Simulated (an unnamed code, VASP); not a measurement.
TiGe4Mo in VASP and in the unnamed code

INCAR

```
ALGO = Normal ; EDIFF = 1E-6
ENCUT = 520 ; GGA = PE
ISIF = 2 ; ISMEAR = 0
ISPIN = 2 ; LASPH = T
LCHARG = T ; LELF = T
LMAXMIX = 4 ; LORBIT = 11
LREAL = F ; LVHAR = T
LWAVE = F ; MAGMOM = 1 0 0 0 0 1
NBANDS = 54 ; NELM = 150
PREC = Accurate ; SIGMA = 0.1
```

File KPOINTS:

```
k-points
0
Gamma
  4 4 4
```

POSCAR

```
TiGe4Mo
1.0
    2.3777252000     -4.2060533000      0.0000000000
    2.3777252000      4.2060533000      0.0000000000
    0.0000000000      0.0000000000      4.7291833000
Ti Ge Mo
1 4 1
Direct
    0.5000000000      0.5000000000      0.5000000000
    0.6610500000      0.3389500000      0.0000000000
    0.1643170000      0.8356830000      0.5000000000
    0.3389500000      0.6610500000      0.0000000000
    0.8356830000      0.1643170000      0.5000000000
    0.0000000000      0.0000000000      0.0000000000
```

Input for the unnamed code:

```yaml
crystal:
  lattice:
    - [2.3777252, -4.2060533, 0.0]
    - [2.3777252, 4.2060533, 0.0]
    - [0.0, 0.0, 4.7291833]
  atoms:
    - { symbol: Ti, position: [0.5, 0.5, 0.5], spin: 1.0 }
    - { symbol: Ge, position: [0.66105, 0.33895, 0.0] }
    - { symbol: Ge, position: [0.164317, 0.835683, 0.5] }
    - { symbol: Ge, position: [0.33895, 0.66105, 0.0] }
    - { symbol: Ge, position: [0.835683, 0.164317, 0.5] }
    - { symbol: Mo, position: [0.0, 0.0, 0.0], spin: 1.0 }
basis:
  ecutwfc: 420
kpoints:
  mp_grid: { grid: [4, 4, 4] }
hamiltonian:
  xc: pbe
scf:
  occupations: { method: gaussian, width: 0.1 }
  lower_state_search: "off"
output:
  forces: true
  stress: true
  eigenvalues: true
  populations: true
magnetization:
  spin_polarized: true
```

Alike in both runs: task single point; functional PBE; k mesh 4 × 4 × 4; occupations gaussian, width 0.1 eV; collinear spin.

```csv
,VASP,unnamed code
version,VASP 6.6.1,unnamed code
potentials or method,"VASP PAW PBE potentials, release 64 (Ti_sv, Ge_d, Mo_sv)","scalar-relativistic, plane waves, PAW"
plane-wave cutoff (eV),520,420
valence electrons in the cell,82,82
```

VASP gave:

* gap on the k mesh at the Fermi level (eV): none
* pressure (GPa): 0.1
* traceless stress, the component that is largest in VASP (GPa): 0.83
* rms of the force components (eV/Å): 0.021
* net moment per atom (μB): 0.00

Problem. What did the unnamed code give for the same quantities?

Solution. gap on the k mesh at the Fermi level (eV): none; pressure (GPa): -0.1; traceless stress, the component that is largest in VASP (GPa): 0.84; rms of the force components (eV/Å): 0.020; net moment per atom (μB): 0.00.

Atom by atom the forces differ by 0.001 eV/Å (rms over components). A gap of «none» marks a metal or a gap that the smearing closes. The functional is the same, so the differences come from potentials, cutoffs and numerics. The unnamed code's warnings: seeded moment not kept.

The k mesh is coarse, so the values compare programs but aren't converged.

Time and hardware:

|  | VASP | unnamed code |
| --- | --- | --- |
| wall time | not given | 7.5 s |
| run on | 1 core | 4 threads |
| processor | virtual AMD Turin | Arm Neoverse V2 |
| launch command | `mpirun -np 1 vasp_std > vasp.out` | `dft run input.yaml --threads 4 --pin off --max-ram 8192MiB --backend cpu --events-out ev --progress --plain --runs-dir out` |

Each run was timed once on a shared host, so it is rough. A time includes anything else that the run computed. The unnamed code was a development build. These times show the scale of the cost.
